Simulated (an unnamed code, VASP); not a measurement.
## One calculation of Sc, two programs

Contents of INCAR:

```
SYSTEM = Sc
PREC = Accurate ; ENCUT = 500
EDIFF = 1E-6 ; ISMEAR = -1
SIGMA = 0.3 ; LREAL = .FALSE.
LASPH = .TRUE. ; NELM = 120
ALGO = Normal ; ISIF = 2
LWAVE = .FALSE. ; LCHARG = .FALSE.
NBANDS = 18 ; GGA_COMPAT = .FALSE.
```

File KPOINTS:

```
Automatic mesh
0
G
  11 11 6
  0 0 0
```

File POSCAR:

```
Sc
1.0
    3.2269060027      0.0000000000      0.0000000000
   -1.6134530014      2.7945825740      0.0000000000
    0.0000000000      0.0000000000      5.0094253455
Sc
2
Direct
    0.3333333333      0.6666666667      0.2500000000
    0.6666666667      0.3333333333      0.7500000000
```

Input for the unnamed code:

```yaml
crystal:
  lattice:
    - [3.2269060027, 0.0, 0.0]
    - [-1.6134530014, 2.794582574, 0.0]
    - [0.0, 0.0, 5.0094253455]
  atoms:
    - { symbol: Sc, position: [0.3333333333, 0.6666666667, 0.25] }
    - { symbol: Sc, position: [0.6666666667, 0.3333333333, 0.75] }
hamiltonian:
  xc: lda
  pseudopotentials:
    kind: paw
    paw:
      Sc: "pseudopotentials/Sc.paw"
basis:
  ecutwfc: 420
  fft_grid_basis: typed
kpoints:
  mp_grid: { grid: [11, 11, 6], shift: [0, 0, 0] }
magnetization:
  spin_polarized: false
scf:
  occupations: { method: fermi_dirac, width: 0.3 }
  lower_state_search: "off"
output:
  stress: true
  write_density: true
  write_potential: true
  elf: true
  volumetric_format: npy
```

Alike in both runs: task single point; functional LDA; k mesh 11 × 11 × 6; occupations fermi-dirac, width 0.3 eV; no spin polarisation.

|  | VASP | unnamed code |
| --- | --- | --- |
| version | VASP 6.6.1 | unnamed code |
| potentials or method | VASP PAW LDA potentials, release 64 (Sc_sv), cutoff 500 eV | plane waves (420 eV) with PAW, scalar-relativistic |
| valence electrons in the cell | 22 | 22 |

|  | VASP | unnamed code | unnamed code less VASP |
| --- | --- | --- | --- |
| pressure (GPa) | 1.2 | 1.1 | -0.08 |
| traceless stress, the component that is largest in VASP (GPa) | 0.92 | 0.92 | -0.003 |

LDA's correlation is that of Perdew and Zunger in VASP and of Perdew and Wang (1992) in the unnamed code.

How long it took:

|  | unnamed code | VASP |
| --- | --- | --- |
| wall time | 1.3 s | not given |
| run on | 2 threads | 1 core |
| processor | Arm Neoverse V2 | Intel Xeon 6975P-C (Granite Rapids) |
| launch command | `dft run input.yaml --threads 2 --pin off --max-ram 5120MiB --backend cpu --events-out ev --progress --plain --runs-dir out` | `mpirun -np 1 vasp_std > vasp.out` |

Each time is that of a single run on a host shared with other jobs, which can slow it. A run may also have computed things that aren't shown. The unnamed code was a development build.
